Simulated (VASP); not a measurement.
A run of VASP 6.6.1:

INCAR

```
PREC     = Accurate       # precision mode
ENCUT    = 500            # plane-wave cutoff, eV
EDIFF    = 1E-7           # SCF threshold, eV
ISMEAR   = 0              # smearing method
SIGMA    = 0.1            # smearing width, eV
LREAL    = F              # projectors in reciprocal space
LASPH    = T              # aspherical terms in the spheres
NELM     = 120            # most SCF steps
ALGO     = Normal         # electronic algorithm
ISIF     = 4              # what is computed and relaxed
LWAVE    = F              # write WAVECAR
LCHARG   = F              # write CHGCAR
GGA      = PE             # functional
IBRION   = 2              # ionic algorithm
NSW      = 50             # ionic steps
EDIFFG   = -0.01          # ionic threshold
GGA_COMPAT= F            
NELMIN   = 4
```

File KPOINTS:

```
regular mesh
0
Gamma
  12 12 14
```

POSCAR

```
Zr
1.0
    5.0929255445      0.0000000000      0.0000000000
   -2.5464627723      4.4106029011      0.0000000000
    0.0000000000      0.0000000000      3.1804082361
Zr
3
Direct
    0.6666666667      0.3333333333      0.5000000000
    0.3333333333      0.6666666667      0.5000000000
    0.0000000000      0.0000000000      0.0000000000
```

Potentials or basis: VASP PAW PBE potentials, release 64 (Zr_sv).

Launch:

```console
$ cat potpaw_PBE.64/Zr_sv/POTCAR > POTCAR
$ mpirun -np 1 vasp_std > vasp.out
```

Hardware: 1 thread of Oxide Virtual Turin-like Processor, with other jobs on the host.

Q: Estimate the wall time of this run.

A: It took 4.9 min on 1 thread of Oxide Virtual Turin-like Processor, on a shared host, peak memory 0.27 GiB. Counts: scf iterations 16, k points 152, ion steps 1.
